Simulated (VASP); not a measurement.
# KNbO2 (P3m1) in VASP: further runs

KNbO2 is run at these levels: PBE; tasks: single point, relaxation of cell and atoms.

Everything below comes from runs of VASP 6.6.1. Logs are shortened: lines on timing, memory, paths and dates and some standing lists are left out, and cuts for length are marked.

### Step 1. The cell of the first run

It takes space group P3m1 (No. 156, trigonal). The conventional cell has a = 3.515 Å, b = 3.515 Å, c = 6.918 Å, α = 90.00°, β = 90.00°, γ = 120.00°. K (site symmetry 3m) has 6 O at 2.07 to 2.62 Å and 1 Nb at 2.63 Å within 2.7 Å. Nb (site symmetry 3m) has 1 K at 2.63 Å and 6 O at 3.01 to 3.33 Å and 6 Nb at 3.52 Å within 3.6 Å. O (site symmetry 3m) has 3 K at 2.07 Å within 2.7 Å. Within 3.6 Å of O (site symmetry 3m) lie 3 K at 2.62 Å and 9 O at 2.89 to 3.52 Å and 3 Nb at 3.33 Å.

The cell was built from a structure type or drawn by symmetry, and may not be a known phase.

### Step 2. Single point, PBE

Contents of INCAR:

```
PREC = Accurate ; ENCUT = 520
EDIFF = 1E-6 ; ISMEAR = 0
SIGMA = 0.1 ; LREAL = False
LASPH = True ; NELM = 60
ALGO = Normal ; ISIF = 2
LWAVE = False ; LCHARG = False
GGA = PE ; NBANDS = 25
```

Contents of KPOINTS:

```
Automatic mesh
0
Gamma
  6 6 4
```

Contents of POSCAR:

```
KNbO2
1.0
    3.5150763400      0.0000000000      0.0000000000
   -1.7575381700      3.0441454100      0.0000000000
    0.0000000000      0.0000000000      6.9184921900
K Nb O
1 1 2
Direct
    0.6666666700      0.3333333300      0.8592915100
    0.6666666700      0.3333333300      0.2390401800
    0.3333333300      0.6666666700      0.9186973700
    0.0000000000      0.0000000000      0.6206070700
```

Potentials or basis: VASP PAW PBE potentials, release 64 (K_sv, Nb_sv, O).

Launch:

```bash
$ cat potpaw_PBE.64/K_sv/POTCAR potpaw_PBE.64/Nb_sv/POTCAR potpaw_PBE.64/O/POTCAR > POTCAR
$ mpirun -np 1 vasp_std > vasp.out
```

OUTCAR:

```text
PREC = Accurate
   ENCUT = 520
   EDIFF = 1E-6
   ISMEAR = 0
   LREAL = False
   LASPH = True
   NELM = 60
   ISIF = 2
   GGA = PE

 ion  position               nearest neighbor table
   1  0.667  0.333  0.859-   3 2.07   3 2.07   3 2.07   4 2.62   4 2.62   4 2.62   2 2.63
   2  0.667  0.333  0.239-   1 2.63
   3  0.333  0.667  0.919-   1 2.07   1 2.07   1 2.07
   4  0.000  0.000  0.621-   1 2.62   1 2.62   1 2.62

  LATTYP: Found a hexagonal cell.
 ALAT       =     3.5150763400
 C/A-ratio  =     1.9682338364

  Lattice vectors:

 A1 = (   3.5150763400,   0.0000000000,   0.0000000000)
 A2 = (  -1.7575381700,   3.0441454100,   0.0000000000)
 A3 = (   0.0000000000,   0.0000000000,   6.9184921900)

Analysis of symmetry for initial positions (statically):
=====================================================================
 Subroutine PRICEL returns:
 Original cell was already a primitive cell.

 Routine SETGRP: Setting up the symmetry group for a
 hexagonal supercell.

 Subroutine GETGRP returns: Found  6 space group operations
 (whereof  6 operations were pure point group operations)
 out of a pool of 24 trial point group operations.

The static configuration has the point symmetry C_3v.

Analysis of symmetry for dynamics (positions and initial velocities):
=====================================================================
 Subroutine PRICEL returns:
 Original cell was already a primitive cell.

 Routine SETGRP: Setting up the symmetry group for a
 hexagonal supercell.

 Subroutine GETGRP returns: Found  6 space group operations
 (whereof  6 operations were pure point group operations)
 out of a pool of 24 trial point group operations.

The dynamic configuration has the point symmetry C_3v.

 Subroutine INISYM returns: Found  6 space group operations
 (whereof  6 operations are pure point group operations),
 and found     1 'primitive' translations

----------------------------------------------------------------------------------------

                                     Primitive cell

  volume of cell :      74.0307

  direct lattice vectors                    reciprocal lattice vectors
     3.515076340  0.000000000  0.000000000     0.284488843  0.164249710  0.000000000
    -1.757538170  3.044145410  0.000000000     0.000000000  0.328499419  0.000000000
     0.000000000  0.000000000  6.918492190     0.000000000  0.000000000  0.144540165

  length of vectors
     3.515076340  3.515076343  6.918492190     0.328499420  0.328499419  0.144540165

  position of ions in fractional coordinates (direct lattice)
     0.666666670  0.333333330  0.859291510
     0.666666670  0.333333330  0.239040180
     0.333333330  0.666666670  0.918697370
     0.000000000  0.000000000  0.620607070

  ion indices of the primitive-cell ions
   primitive index   ion index
                 1           1
                 2           2
                 3           3
                 4           4

----------------------------------------------------------------------------------------

 KPOINTS: Automatic mesh

Automatic generation of k-mesh.
 Grid dimensions read from file:
 generate k-points for:    6    6    4

 Generating k-lattice:

  Cartesian coordinates                     Fractional coordinates (reciprocal lattice)
     0.047414807  0.027374952  0.000000000     0.166666667  0.000000000  0.000000000
     0.000000000  0.054749903  0.000000000     0.000000000  0.166666667  0.000000000
     0.000000000  0.000000000  0.036135041     0.000000000  0.000000000  0.250000000

  Length of vectors
     0.054749903  0.054749903  0.036135041

  Shift w.r.t. Gamma in fractional coordinates (k-lattice)
     0.000000000  0.000000000  0.000000000

 Subroutine IBZKPT returns following result:
 ===========================================

 Found     24 irreducible k-points:

 Following reciprocal coordinates:
            Coordinates               Weight
  0.000000  0.000000  0.000000      1.000000
  0.166667  0.000000  0.000000      6.000000
  0.333333  0.000000  0.000000      6.000000
  0.500000  0.000000  0.000000      3.000000
  0.166667  0.166667  0.000000      6.000000
  0.333333  0.166667  0.000000     12.000000
[... 16 lines left out ...]
  0.333333  0.166667  0.500000     12.000000
  0.333333  0.333333  0.500000      2.000000
   k-points           NKPTS =     24   k-points in BZ     NKDIM =     24   number of bands    NBANDS=     25
   number of dos      NEDOS =    301   number of ions     NIONS =      4
   total plane-waves  NPLWV =  42336
   dimension x,y,z NGX =    28 NGY =   28 NGZ =   54
   dimension x,y,z NGXF=    56 NGYF=   56 NGZF=  108
   ions per type =               1   1   2
   NGX,Y,Z   is equivalent  to a cutoff of  13.24, 13.24, 12.98 a.u.
   NGXF,Y,Z  is equivalent  to a cutoff of  26.49, 26.49, 25.95 a.u.
 SYSTEM =  unknown system
   PREC   = accura    normal or accurate (medium, high low for compatibility)
   ISTART =      0    job   : 0-new  1-cont  2-samecut
   ICHARG =      2    charge: 1-file 2-atom 10-const
   ISPIN  =      1    spin polarized calculation?
   LNONCOLLINEAR =      F non collinear calculations
   LSORBIT =      F    spin-orbit coupling
   LASPH  =      T    aspherical Exc in radial PAW
   ENCUT  =  520.0 eV  38.22 Ry    6.18 a.u.   6.54  6.54 12.86*2*pi/ulx,y,z
   NELM   =     60;   NELMIN=  2; NELMDL= -5     # of ELM steps
   EDIFF  = 0.1E-05   stopping-criterion for ELM
   LREAL  =      F    real-space projection
   EDIFFG = 0.1E-04   stopping-criterion for IOM
   NSW    =      0    number of steps for IOM
   IBRION =     -1    ionic relax: 0-MD 1-quasi-New 2-CG
   NFREE  =      0    steps in history (QN), initial steepest desc. (CG)
   ISIF   =      2    stress and relaxation
   ISYM   =      2    0-nonsym 1-usesym 2-fastsym
   POTIM  = 0.5000    time-step for ionic-motion
   TEBEG  =    0.0;   TEEND  =   0.0 temperature during run
   PSTRESS=    0.0 pullay stress
   NELECT =      34.0000    total number of electrons
   NUPDOWN=      -1.0000    fix difference up-down
   EMIN   =  10.00;   EMAX   =-10.00  energy-range for DOS
   EFERMI =   0.00;   METHOD = LEGACY
   ISMEAR =     0;   SIGMA  =   0.10  broadening in eV -4-tet -1-fermi 0-gaus
   EFERMI_NEDOS =   21; number of points for ismear=-14 and -15
   IALGO  =     38    algorithm
   IMIX   =      4    mixing-type and parameters
     AMIX     =   0.40;   BMIX     =  1.00
     AMIX_MAG =   1.60;   BMIX_MAG =  1.00
  volume/ion in A,a.u.               =      18.51       124.90
  Fermi-wavevector in a.u.,A,eV,Ry     =   1.263079  2.386874 21.706316  1.595369
  Thomas-Fermi vector in A             =   2.396455
   LORBIT       =      0    0 simple, 1 ext, 2 COOP (PROOUT), +10 PAW based schemes
   GGA     = PE    functional components
   LHFCALC =     F    Hartree Fock is set to
   AEXX    =    0.0000 exact exchange contribution
   IVDW    =     0    specifies the selected vdW correction
   LEPSILON=     F    determine dielectric tensor
   LRPA    =     F    only Hartree local field effects (RPA)
 non-spin polarized calculation
 Gauss-broadening in eV      SIGMA  =   0.10
  energy-cutoff  :      520.00
  volume of cell :       74.03
 maximum number of plane-waves:      2041
 NGX is ok and might be reduce to    28
   NGX = 13   NGY = 13   NGZ = 25

 number of electron      34.0000005 magnetization

 Free energy of the ion-electron system (eV)
  ---------------------------------------------------
  ext. energy  EPLUGINS =         0.00000000
  ---------------------------------------------------
  free energy    TOTEN  =       -15.47444818 eV

  energy without entropy =      -15.43808938  energy(sigma->0) =      -15.45626878

 E-fermi :   1.8055     XC(G=0):  -9.6196

 val. band max:        1.7906584508   @ k =   0.1667   0.1667   0.2500
 cond. band min:       1.8054799396   @ k =   0.1667   0.0000   0.0000
 fundamental gap:      0.0148214888
 Fermi energy:         1.8054516837

 k-point     1 :       0.0000    0.0000    0.0000
  band No.  band energies     occupation
      1     -54.3962      2.00000
      2     -30.6038      2.00000
      3     -30.1393      2.00000
      4     -30.1393      2.00000
      5     -25.2739      2.00000
      6     -14.2005      2.00000
[... 17 lines left out ...]
     24      11.7766      0.00000
     25      12.0500      0.00000

 k-point     2 :       0.1667    0.0000    0.0000
  band No.  band energies     occupation
      1     -54.3928      2.00000
      2     -30.5986      2.00000
      3     -30.1786      2.00000
      4     -30.1490      2.00000
      5     -25.2044      2.00000
      6     -14.5511      2.00000
[... 17 lines left out ...]
     24      11.5474      0.00000
     25      12.2271      0.00000

 k-point     3 :       0.3333    0.0000    0.0000
  band No.  band energies     occupation
      1     -54.3860      2.00000
      2     -30.5884      2.00000
      3     -30.2564      2.00000
      4     -30.1683      2.00000
      5     -25.0588      2.00000
      6     -15.1894      2.00000
[... 17 lines left out ...]
     24       9.8677      0.00000
     25      11.7906      0.00000

 k-point     4 :       0.5000    0.0000    0.0000
  band No.  band energies     occupation
      1     -54.3825      2.00000
      2     -30.5833      2.00000
      3     -30.2949      2.00000
      4     -30.1779      2.00000
      5     -24.9825      2.00000
      6     -15.4835      2.00000
[... 17 lines left out ...]
     24       9.8595      0.00000
     25      11.5457      0.00000
[... 477 lines left out ...]
 k-point    22 :       0.1667    0.1667    0.5000
  band No.  band energies     occupation
      1     -54.3877      2.00000
      2     -30.5911      2.00000
      3     -30.2297      2.00000
      4     -30.1709      2.00000
      5     -25.0955      2.00000
      6     -15.0262      2.00000
[... 17 lines left out ...]
     24      10.5122      0.00000
     25      11.7955      0.00000

 k-point    23 :       0.3333    0.1667    0.5000
  band No.  band energies     occupation
      1     -54.3825      2.00000
      2     -30.5834      2.00000
      3     -30.2753      2.00000
      4     -30.1979      2.00000
      5     -24.9824      2.00000
      6     -15.4539      2.00000
[... 17 lines left out ...]
     24       9.5873      0.00000
     25      10.3518      0.00000

 k-point    24 :       0.3333    0.3333    0.5000
  band No.  band energies     occupation
      1     -54.3808      2.00000
      2     -30.5809      2.00000
      3     -30.2489      2.00000
      4     -30.2487      2.00000
      5     -24.9439      2.00000
      6     -15.5631      2.00000
[... 17 lines left out ...]
     24       8.1645      0.00000
     25      10.1691      0.00000

------------------------ aborting loop because EDIFF is reached ----------------------------------------

  FORCE on cell =-STRESS in cart. coord.  units (eV):
  Direction    XX          YY          ZZ          XY          YZ          ZX
  --------------------------------------------------------------------------------------
  -------------------------------------------------------------------------------------
  Total        4.2288341      4.2288341     -7.0282890      0.0000000      0.0000000      0.0000000
  in kB       91.5207606     91.5207608   -152.1067842      0.0000000      0.0000000      0.0000000
  external PRESSURE =      10.3115790 kB  Pullay stress =       0.0000000 kB

 VOLUME and BASIS-vectors are now :
 -----------------------------------------------------------------------------
  energy-cutoff  :      520.00
  volume of cell :       74.03
      direct lattice vectors                 reciprocal lattice vectors
     3.515076340  0.000000000  0.000000000     0.284488843  0.164249710  0.000000000
    -1.757538170  3.044145410  0.000000000     0.000000000  0.328499419  0.000000000
     0.000000000  0.000000000  6.918492190     0.000000000  0.000000000  0.144540165

 POSITION                                       TOTAL-FORCE (eV/Angst)
 -----------------------------------------------------------------------------------
      1.75754      1.01472      5.94500        -0.000000      0.000000     -4.707377
      1.75754      1.01472      1.65380        -0.000000     -0.000000      1.762973
     -0.00000      2.02943      6.35600         0.000000      0.000000      6.012715
      0.00000      0.00000      4.29367         0.000000      0.000000     -3.068311
 -----------------------------------------------------------------------------------
    total drift:                               -0.000024      0.000014      0.000734

  FREE ENERGIE OF THE ION-ELECTRON SYSTEM (eV)
  ---------------------------------------------------
  free  energy   TOTEN  =       -15.4744481767 eV

  energy  without entropy=      -15.4380893821  energy(sigma->0) =      -15.45626878
```

It took 3.2 min on 1 thread of AMD EPYC 7R13, shared host; peak memory 0.19 GiB.

Results:

```yaml
Free_energy: -15.4744 eV
Pressure: 1.0 GPa
Largest_force: 6.013 eV/Å
Band_gap_on_the_k_mesh: zero (bands 17 and 18 overlap by 0.33 eV)
```

Forces on the atoms (eV/Å):
```
K    0.000  0.000 -4.707
Nb   0.000  0.000  1.763
O    0.000  0.000  6.013
O    0.000  0.000 -3.068
```

Stress tensor (GPa, compression positive):
```
  9.15   0.00   0.00
  0.00   9.15   0.00
  0.00   0.00 -15.21
```

Caveat: forces of over 1 eV/Å act on the atoms, so gaps and moduli don't describe the material at rest.

[end of part 1 of 2]
